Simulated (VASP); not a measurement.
Pt: single point with PBE

Pt:

```xyz
1
Lattice="0.0000 1.7557 1.7557 1.7557 0.0000 1.7557 1.7557 1.7557 0.0000" Properties=species:S:1:pos:R:3 pbc="T T T"
Pt    0.0000    0.0000    0.0000
```

```yaml
Program: VASP 6.6.1
Task: single point
Functional: PBE
Potentials_or_basis: VASP PAW PBE potentials, release 64 (Pt)
Cutoff: 500 eV
k_mesh: 20 × 20 × 20
Occupations: methfessel-paxton, width 0.2 eV
Spin: no spin polarisation
Dipole_correction: no
Further_INCAR_settings: ALGO = Normal; EDIFF = 1e-06; NBANDS = 11
```

| Item | Value |
| --- | --- |
| Pressure | 242.0 GPa |
| Band gap on the k mesh | zero (bands 5 and 6 overlap by 4.01 eV) |

Levels at points of the mesh, in eV from the Fermi level:
```
           k point  band 2  band 3  band 4  band 5  band 6  band 7  band 8  band 9
(0.00, 0.00, 0.00)   -6.48   -6.48   -6.48   -2.79   -2.79   12.81   19.81   19.81
(0.50, 0.00, 0.00)   -6.66   -6.66   -1.86    0.12    0.12    9.04   12.55   20.78
(0.50, 0.50, 0.00)  -11.11    0.08    0.95    0.95    1.28   12.30   12.30   13.34
```

Wall time 33 s on 1 thread of Intel Xeon 8481C, with other jobs on the host, peak memory 0.14 GiB.

Caveat: the cell stands under pressure; spin-orbit coupling is left out, which moves the levels of the heavy elements.
